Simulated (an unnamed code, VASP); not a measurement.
# Cr in VASP and in the unnamed code

Contents of INCAR:

```
PREC = Accurate ; ENCUT = 700
EDIFF = 1E-6 ; ISMEAR = -1
SIGMA = 0.05 ; LREAL = False
LASPH = True ; NELM = 200
ALGO = Normal ; ISIF = 2
LWAVE = False ; LCHARG = True
ISPIN = 2 ; MAGMOM = 3 3
LORBIT = 11 ; NUPDOWN = 6.0
LMAXMIX = 4 ; GGA = PS
LELF = True ; LVHAR = True
NBANDS = 25 ; GGA_COMPAT = False
```

KPOINTS

```
Automatic mesh
0
Gamma
  11 11 6
```

File POSCAR:

```
Cr
1.0
    1.1470505050     -2.4670251200      0.0000000000
    1.1470505050      2.4670251200      0.0000000000
    0.0000000000      0.0000000000      4.0643107400
Cr
2
Direct
    0.8705325800      0.1294674200      0.7500000000
    0.1294674200      0.8705325800      0.2500000000
```

Contents of input.yaml:

```yaml
crystal:
  lattice:
    - [1.147050505, -2.46702512, 0.0]
    - [1.147050505, 2.46702512, 0.0]
    - [0.0, 0.0, 4.06431074]
  atoms:
    - { symbol: Cr, position: [0.87053258, 0.12946742, 0.75], spin: 3.0 }
    - { symbol: Cr, position: [0.12946742, 0.87053258, 0.25], spin: 3.0 }
hamiltonian:
  xc: pbesol
  pseudopotentials: { kind: paw }
magnetization:
  spin_polarized: true
  initial_magnetization: 6.0
  spin_locking: { lock_magnetization: hard }
kpoints:
  mp_grid: { grid: [11, 11, 6] }
scf:
  occupations: { method: fermi_dirac, width: 0.05 }
  lower_state_search: "off"
output:
  forces: true
  stress: true
  eigenvalues: true
```

Alike in both runs: task single point; functional PBEsol; k mesh 11 × 11 × 6; occupations fermi-dirac, width 0.05 eV; collinear spin; fixed moment 6 μB.

|  | VASP | unnamed code |
| --- | --- | --- |
| version | VASP 6.6.1 | unnamed code |
| potentials or method | VASP PAW PBE potentials, release 64 (Cr_sv) | unnamed-code PAW |
| plane-wave cutoff (eV) | 700 | 420 |
| valence electrons in the cell | 28 | 28 |

```tsv
	VASP	unnamed code	unnamed code less VASP
rms of the force components (eV/Å)	0.387	0.385	-0.0021
net moment per atom (μB)	3.00	3.00	0.000
size of the moment on the site where the two differ most (μB)	2.48	2.48	-0.002
```

VASP's potentials were made for PBE, not for PBEsol. Site moments also hang on the region over which each program counts them. Atom by atom the forces differ by 0.002 eV/Å (rms over components). With one functional, cell and mesh, what is left measures potentials, basis and numerics.

Cost of the runs:

- unnamed code: 5.1 s of wall time on 2 threads of an Arm Neoverse V1, started by `dft run input.yaml --threads 2 --pin off --max-ram 5632MiB --backend cpu --events-out ev --progress --plain --runs-dir out`.

Each time is that of a single run on a host shared with other jobs, which can slow it. A time includes anything else that the run computed. The unnamed code was a development build. These times show the scale of the cost.
